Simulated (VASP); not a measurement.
Sr4Er: single point with PBE

The system is Sr4Er.

```
CELL_PARAMETERS angstrom
4.46718 2.57913 4.05403
-4.46718 2.57913 4.05403
0.00000 -5.15826 4.05403
ATOMIC_POSITIONS crystal
Sr 0.50000 0.50000 0.00000
Sr 0.00000 0.50000 0.50000
Sr 0.50000 0.00000 0.50000
Sr 0.00000 0.00000 0.00000
Er 0.50000 0.50000 0.50000
```

The cell was generated, and may not be a known phase.

```
Program             : VASP 6.6.1
Task                : single point
Functional          : PBE
Potentials or basis : VASP PAW PBE potentials, release 64 (Sr_sv, Er_3), 4f in core
Cutoff              : 500 eV
k mesh              : 3 × 3 × 3
Occupations         : gaussian, width 0.1 eV
Spin                : no spin polarisation
```

The pressure is 0.0 GPa. The band gap on the k mesh is zero (an odd number of electrons rules out a gap without spin polarisation).

Levels at points of the mesh, in eV from the Fermi level:
```
           k point  band 21  band 22  band 23  band 24  band 25  band 26  band 27  band 28
(0.00, 0.00, 0.00)    -0.84    -0.31    -0.31    -0.26    -0.26    -0.24     0.76     0.76
```

Run time: 25 s on 1 thread of Intel(R) Xeon(R) 6975P-C (Granite Rapids), on a shared host, peak memory 0.33 GiB.

Caveat: spin-orbit coupling is left out, which moves the levels of the heavy elements; the 4f electrons are frozen in the core, so they carry no moment and show no levels. Spin polarisation is off, so any magnetic state and its effect on volume and gap are missing.
